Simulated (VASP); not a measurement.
A run of VASP 6.6.1 is set up as follows.

Contents of INCAR:

```
ALGO = Fast
EDIFF = 1E-6
EDIFFG = -0.02
ENCUT = 600
GGA = PE
IBRION = 2
ISIF = 3
ISMEAR = 0
IVDW = 12
LASPH = True
LCHARG = False
LREAL = False
LWAVE = False
NELM = 100
NSW = 70
PREC = Accurate
SIGMA = 0.02
```

File KPOINTS:

```
k-points
0
Gamma
  12 12 4
```

File POSCAR:

```
LiO
1.0
    3.1593752768      0.0000000000      0.0000000000
   -1.5796876384      2.7360992498      0.0000000000
    0.0000000000      0.0000000000      7.6888881914
Li O
4 4
Direct
    0.0000000000      0.0000000000      0.0000000000
    0.0000000000      0.0000000000      0.5000000000
    0.3333333333      0.6666666667      0.2500000000
    0.6666666667      0.3333333333      0.7500000000
    0.3333333333      0.6666666667      0.6496889737
    0.6666666667      0.3333333333      0.1496889737
    0.6666666667      0.3333333333      0.3503110263
    0.3333333333      0.6666666667      0.8503110263
```

Potentials or basis: VASP PAW PBE potentials, release 64 (Li_sv, O).

Run with:

```bash
$ cat potpaw_PBE.64/Li_sv/POTCAR potpaw_PBE.64/O/POTCAR > POTCAR
$ mpirun -np 1 vasp_std > vasp.out
```

(1) Estimate the band gap on the k mesh.

(2) Predict the relaxed volume.

(3) Estimate the space group after relaxing (to 0.1 Å).

## Answers

(1) 2.10 eV (least direct gap 2.11 eV).

(2) 7.83 Å³/atom.

(3) P6_3/mmc (No. 194).

Caveat: the cutoff is under 1.25 times the usual one of these potentials, so pressure, stress and relaxed cells hold a basis-set (Pulay) error.

Cost: the PBE+D3(BJ) cell relaxation behind this (8 atoms in its input) needed 6.4 min of wall time on one MPI rank of Intel Xeon 6975P-C (Granite Rapids). The host was shared, so the time is rough.
